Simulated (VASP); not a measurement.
Write the native input for VASP 6.6.1 that does the following.

* Task: single point
* Functional: PBE
* Potentials or basis: VASP PAW PBE potentials, release 64 (Cd, Te)
* Cutoff: 520 eV
* k mesh: 10 × 10 × 10
* Occupations: gaussian, width 0.05 eV
* Spin: no spin polarisation
* Dipole correction: no
* Further INCAR settings: ALGO = Normal; EDIFF = 1e-06; NBANDS = 16

The structure of CdTe lies in POSCAR:

```
CdTe
1.0
    0.0000000000      3.3090893088      3.3090893088
    3.3090893088      0.0000000000      3.3090893088
    3.3090893088      3.3090893088      0.0000000000
Cd Te
1 1
Direct
    0.0000000000      0.0000000000      0.0000000000
    0.2530219795      0.2530219795      0.2469780205
```

This cell differs from its parent crystal: atom 2 (Te) moved 0.02 Å along z.

One way to write it, as run:

INCAR

```
ALGO = Normal
EDIFF = 1E-6
ENCUT = 520
GGA = PE
ISIF = 2
ISMEAR = 0
LASPH = T
LCHARG = F
LREAL = F
LWAVE = F
NBANDS = 16
NELM = 60
PREC = Accurate
SIGMA = 0.05
```

KPOINTS

```
k-points
0
Gamma
  10 10 10
```

Potentials or basis: VASP PAW PBE potentials, release 64 (Cd, Te).

Launch:

```console
$ cat potpaw_PBE.64/Cd/POTCAR potpaw_PBE.64/Te/POTCAR > POTCAR
$ mpirun -np 1 vasp_std > vasp.out
```

Results of the run:

```yaml
Pressure: 0.1 GPa
Largest_force: 0.076 eV/Å
Band_gap_on_the_k_mesh: 0.57 eV
```

Caveat: the cell differs from its parent crystal (atom 2 (Te) moved 0.02 Å along z); semilocal functionals underestimate gaps, and a narrow one can read as zero; spin-orbit coupling is left out, which moves the levels of the heavy elements.

Wall time 100 s on 1 thread of AMD EPYC 9R45 96-Core Processor (Zen 5), with other jobs on the host, peak memory 0.32 GiB.
